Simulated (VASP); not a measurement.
Here is a VASP 6.6.1 calculation.

INCAR

```
SYSTEM = SnP5
PREC = Accurate
ENCUT = 500
EDIFF = 1E-7
ISMEAR = 0
SIGMA = 0.1
LREAL = .False.
LASPH = .True.
NELM = 120
ALGO = Normal
ISIF = 3
LWAVE = .False.
LCHARG = .False.
GGA = PE
IBRION = 2
NSW = 90
EDIFFG = -0.04
GGA_COMPAT = .False.
NELMIN = 4
```

Contents of KPOINTS:

```
Automatic mesh
0
Gamma
  4 4 2
  0 0 0
```

File POSCAR:

```
SnP5
1.0
    3.8578527100      0.0000000000      0.0000000000
    0.0000000000      3.8578527100      0.0000000000
    0.0000000000      0.0000000000      8.4186831700
Sn P
1 5
Direct
    0.0000000000      0.0000000000      0.5000000000
    0.5000000000      0.5000000000      0.8733859900
    0.5000000000      0.5000000000      0.1266140100
    0.5000000000      0.5000000000      0.5000000000
    0.0000000000      0.5000000000      0.0000000000
    0.5000000000      0.0000000000      0.0000000000
```

Potentials or basis: VASP PAW PBE potentials, release 64 (Sn_d, P).

The run is started by

```sh
$ cat potpaw_PBE.64/Sn_d/POTCAR potpaw_PBE.64/P/POTCAR > POTCAR
$ mpirun -np 1 vasp_std > vasp.out
```

Question: Predict the space group after relaxing (to 0.1 Å).

Answer: P4/mmm (No. 123).

Question: What does it give for the relaxed cell?

Answer: a = 4.112 Å, b = 4.112 Å, c = 7.114 Å, α = 90.00°, β = 90.00°, γ = 90.00°.

Question: Predict the band gap on the k mesh.

Answer: Zero (an odd number of electrons rules out a gap without spin polarisation).

Question: Predict the relaxed volume.

Answer: 20.04 Å³/atom.

The path:
| step | energy change (eV) | largest force (eV/Å) | pressure (GPa) | volume (Å³) |
| --- | --- | --- | --- | --- |
| 1 | 0.0000 | 3.8256 | 12.32 | 125.30 |
| 2 | -0.3724 | 1.5327 | -5.94 | 156.72 |
| 3 | -0.8720 | 0.4227 | 0.11 | 141.00 |
| 4 | -0.8725 | 0.3721 | 0.29 | 140.68 |
| 5 | -0.9447 | 0.2485 | -0.87 | 142.53 |
| 6 | -0.9471 | 0.3838 | -1.08 | 142.89 |
| 7 | -0.9853 | 0.6327 | -0.86 | 140.38 |
| 8 | -1.1982 | 1.7153 | -0.34 | 132.85 |
| 9 | -1.6222 | 2.9963 | 3.61 | 117.82 |
| 10 | -1.6322 | 2.8767 | 2.56 | 119.98 |
| 11 | -1.6315 | 2.9548 | 3.14 | 118.74 |
| 12 | -1.6356 | 2.9308 | 3.21 | 118.55 |
| 13 | -1.6450 | 2.8555 | 3.43 | 117.96 |
| 14 | -1.6504 | 2.6844 | 3.92 | 116.79 |
| 15 | -1.6625 | 2.6065 | 3.83 | 116.85 |
| 16 | -1.6968 | 2.3780 | 3.54 | 117.06 |
| 17 | -1.7566 | 1.9441 | 3.00 | 117.49 |
| 18 | -1.8438 | 1.1819 | 1.98 | 118.33 |
| 19 | -1.9125 | 0.0626 | 0.23 | 120.02 |
| 20 | -1.9132 | 0.0186 | 0.08 | 120.18 |
| 21 | -1.9132 | 0.0514 | 0.02 | 120.25 |
| 22 | -1.9134 | 0.0450 | 0.02 | 120.25 |
| 23 | -1.9138 | 0.0258 | 0.02 | 120.26 |

Caveat: the k points lie up to 0.44 Å⁻¹ apart in the final cell, too coarse for converged energies and pressures of a metal; a cell axis changed by over 15 % at a fixed basis, so the end point is rough; spin-orbit coupling is left out, which moves the levels of the heavy elements; an odd number of electrons without spin polarisation forces a metal; a magnetic or distorted state may lie lower.

Time and hardware: the PBE cell relaxation behind this (6 atoms in its input) took 4.1 min of wall time on one MPI rank of Intel Xeon 6975P-C (Granite Rapids). The host was shared, so the time is rough.
